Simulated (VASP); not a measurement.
Here is a VASP 6.6.1 calculation.

POSCAR

```
Si13Ge3
1.0
   10.9434860000      0.0000000000      0.0000000000
    0.0000000000     10.9434860000      0.0000000000
    0.0000000000      0.0000000000     10.9434860000
Ge Si
12 52
Direct
    0.0001060000      0.9998420000      0.9999010000
    0.9989390000      0.0001740000      0.5009770000
    0.0000560000      0.4996190000      0.5001080000
    0.5005530000      0.9990930000      0.9993640000
    0.2519090000      0.7493430000      0.5011450000
    0.3746180000      0.3754630000      0.6239920000
    0.8752960000      0.3754140000      0.1246870000
    0.2510990000      0.9999170000      0.2496490000
    0.0001350000      0.2509520000      0.7508170000
    0.9992420000      0.7492400000      0.2493850000
    0.5009310000      0.2514760000      0.2505570000
    0.6240930000      0.3750290000      0.8747550000
    0.0015240000      0.5019920000      0.9987940000
    0.5011100000      0.9998320000      0.5006310000
    0.4985100000      0.5022920000      0.0012630000
    0.5021720000      0.5020140000      0.4989480000
    0.1259410000      0.1285160000      0.1250170000
    0.1279110000      0.1250210000      0.6257880000
    0.1268120000      0.6239810000      0.1234460000
    0.1249570000      0.6254140000      0.6291000000
    0.6278800000      0.1243830000      0.1260130000
    0.6258010000      0.1239580000      0.6247450000
    0.6250060000      0.6255290000      0.1250290000
    0.6252410000      0.6260690000      0.6248570000
    0.2501640000      0.2513960000      0.9992340000
    0.2487520000      0.2480110000      0.4979840000
    0.2503220000      0.7490880000      0.9986990000
    0.7496870000      0.2469100000      0.9994220000
    0.7490990000      0.2499640000      0.4997400000
    0.7497980000      0.7488260000      0.9993020000
    0.7487700000      0.7504870000      0.4998630000
    0.3739470000      0.3767150000      0.1233180000
    0.3751560000      0.8712260000      0.1242940000
    0.3785470000      0.8768010000      0.6272690000
    0.8719770000      0.3746190000      0.6246250000
    0.8717190000      0.8745300000      0.1246330000
    0.8733570000      0.8728830000      0.6263470000
    0.2511030000      0.9993980000      0.7498010000
    0.2501560000      0.4991760000      0.2488820000
    0.2499150000      0.5018070000      0.7524240000
    0.7496630000      0.9993400000      0.2505930000
    0.7494590000      0.9984490000      0.7489840000
    0.7483710000      0.5016850000      0.2509220000
    0.7509270000      0.5019990000      0.7486550000
    0.3765500000      0.1247220000      0.3781460000
    0.3733480000      0.1258800000      0.8740970000
    0.3771570000      0.6230660000      0.3726330000
    0.3760470000      0.6261810000      0.8750920000
    0.8735590000      0.1263110000      0.3739320000
    0.8722270000      0.1234760000      0.8740030000
    0.8718940000      0.6250910000      0.3754490000
    0.8757540000      0.6253860000      0.8750320000
    0.0009100000      0.2492710000      0.2510390000
    0.9993550000      0.7501600000      0.7507350000
    0.4992590000      0.2466170000      0.7485600000
    0.5005600000      0.7494430000      0.2494970000
    0.5008760000      0.7496310000      0.7499990000
    0.1265890000      0.3733980000      0.3731950000
    0.1268220000      0.3779910000      0.8770890000
    0.1250070000      0.8746640000      0.3754420000
    0.1267320000      0.8736600000      0.8733430000
    0.6271450000      0.3777080000      0.3772050000
    0.6244390000      0.8751480000      0.3751350000
    0.6268710000      0.8727050000      0.8731730000
```

The input INCAR.step1:

```
SYSTEM = Si13Ge3
ALGO     = Normal         ! electronic algorithm
EDIFF    = 1E-5           ! SCF threshold, eV
ENCUT    = 520            ! plane-wave cutoff, eV
GGA      = PE             ! functional
ISIF     = 2              ! what is computed and relaxed
ISMEAR   = -1             ! smearing method
LASPH    = .True.         ! aspherical terms in the spheres
LCHARG   = .False.        ! write CHGCAR
LREAL    = Auto         
LUSENCCL = .False.      
LWAVE    = .True.         ! write WAVECAR
NBANDS   = 226            ! bands
NELM     = 80             ! most SCF steps
PREC     = Accurate       ! precision mode
SIGMA    = 0.05           ! smearing width, eV
```

INCAR.step2

```
SYSTEM = Si13Ge3
ALGO     = Normal         ! electronic algorithm
EDIFF    = 1E-6           ! SCF threshold, eV
ENCUT    = 520            ! plane-wave cutoff, eV
GGA      = PE             ! functional
HFSCREEN = 0.2079         ! screening, 1/A
ISIF     = 2              ! what is computed and relaxed
ISMEAR   = -1             ! smearing method
ISTART   = 1            
LASPH    = .True.         ! aspherical terms in the spheres
LCHARG   = .False.        ! write CHGCAR
LHFCALC  = .True.         ! exact exchange
LREAL    = Auto         
LUSENCCL = .False.      
LWAVE    = .False.        ! write WAVECAR
NBANDS   = 226            ! bands
NELM     = 80             ! most SCF steps
PREC     = Accurate       ! precision mode
PRECFOCK = Fast         
SIGMA    = 0.05           ! smearing width, eV
```

KPOINTS

```
k-points
0
Gamma
  1 1 1
  0 0 0
```

Potentials or basis: VASP PAW PBE potentials, release 64 (Ge_d, Si).

Command:

```sh
$ cat potpaw_PBE.64/Ge_d/POTCAR potpaw_PBE.64/Si/POTCAR > POTCAR
$ cp INCAR.step1 INCAR
$ mpirun -np 1 vasp_gam > vasp.out
$ cp INCAR.step2 INCAR
$ mpirun -np 1 vasp_gam > vasp.out
```

Question: What does it give for the pressure?

Answer: 0.8 GPa.

Question: What does it give for the largest force?

Answer: 0.096 eV/Å.

Question: Predict the band gap on the k mesh.

Answer: 1.17 eV.

Forces on the atoms (eV/Å):
```
Ge   0.000  0.031  0.006
Ge   0.058  0.003  0.016
Ge   0.004  0.001  0.029
Ge   0.036  0.004  0.023
Ge   0.023  0.030  0.013
Ge  -0.044 -0.022 -0.041
Ge  -0.031 -0.029 -0.013
Ge   0.023  0.010  0.050
Ge   0.012  0.010  0.036
Ge   0.000  0.002  0.015
Ge   0.027  0.022  0.039
Ge  -0.010 -0.033 -0.021
Si   0.045  0.023  0.000
Si   0.052  0.026  0.040
Si   0.005  0.015  0.017
Si   0.021  0.017  0.010
Si  -0.041 -0.033 -0.033
Si  -0.031 -0.044 -0.046
Si   0.004 -0.015 -0.035
Si  -0.018 -0.041 -0.025
Si  -0.037 -0.028 -0.051
Si  -0.029 -0.017 -0.050
Si  -0.031 -0.010 -0.003
Si  -0.018  0.003 -0.030
Si   0.029  0.051  0.032
Si   0.056  0.057  0.053
Si   0.024  0.001  0.033
Si   0.052  0.006  0.036
Si   0.028  0.010  0.037
Si   0.002  0.022  0.015
Si   0.019 -0.018  0.034
Si  -0.021 -0.021 -0.019
Si  -0.007 -0.012 -0.006
Si  -0.057 -0.045 -0.054
Si  -0.004  0.012  0.005
Si  -0.016  0.001  0.003
Si  -0.030 -0.014 -0.012
Si   0.012  0.059  0.041
Si   0.039  0.020  0.010
Si   0.012  0.043  0.035
Si   0.024  0.033  0.014
Si   0.021  0.014  0.041
Si   0.005  0.022  0.023
Si   0.015 -0.004 -0.005
Si  -0.047 -0.039 -0.051
Si  -0.038 -0.014 -0.041
Si  -0.013 -0.018 -0.001
Si  -0.045 -0.026 -0.024
Si  -0.034 -0.004 -0.029
Si  -0.023  0.014 -0.017
Si  -0.034  0.038 -0.009
Si  -0.013 -0.021 -0.030
Si   0.043  0.001  0.012
Si   0.037  0.015  0.015
Si   0.035  0.025  0.053
Si   0.016  0.023  0.019
Si   0.050  0.014  0.027
Si  -0.011 -0.039 -0.011
Si  -0.043 -0.052 -0.047
Si  -0.019  0.001 -0.009
Si  -0.007 -0.023 -0.017
Si  -0.040 -0.029 -0.048
Si  -0.030 -0.016 -0.036
Si  -0.006 -0.011 -0.019
```

Caveat: the k points lie up to 0.57 Å⁻¹ apart; the PAW data sets were made with another functional, which shifts forces and pressure a little. A k mesh can miss the band edges.

Run time: the HSE06 single point behind this (64 atoms in its input) took 10 min (wall time) on one NVIDIA H100 GPU, with one MPI rank of Intel Xeon Platinum 8481C (Sapphire Rapids). The host and GPU were shared with other jobs, which can slow a run.
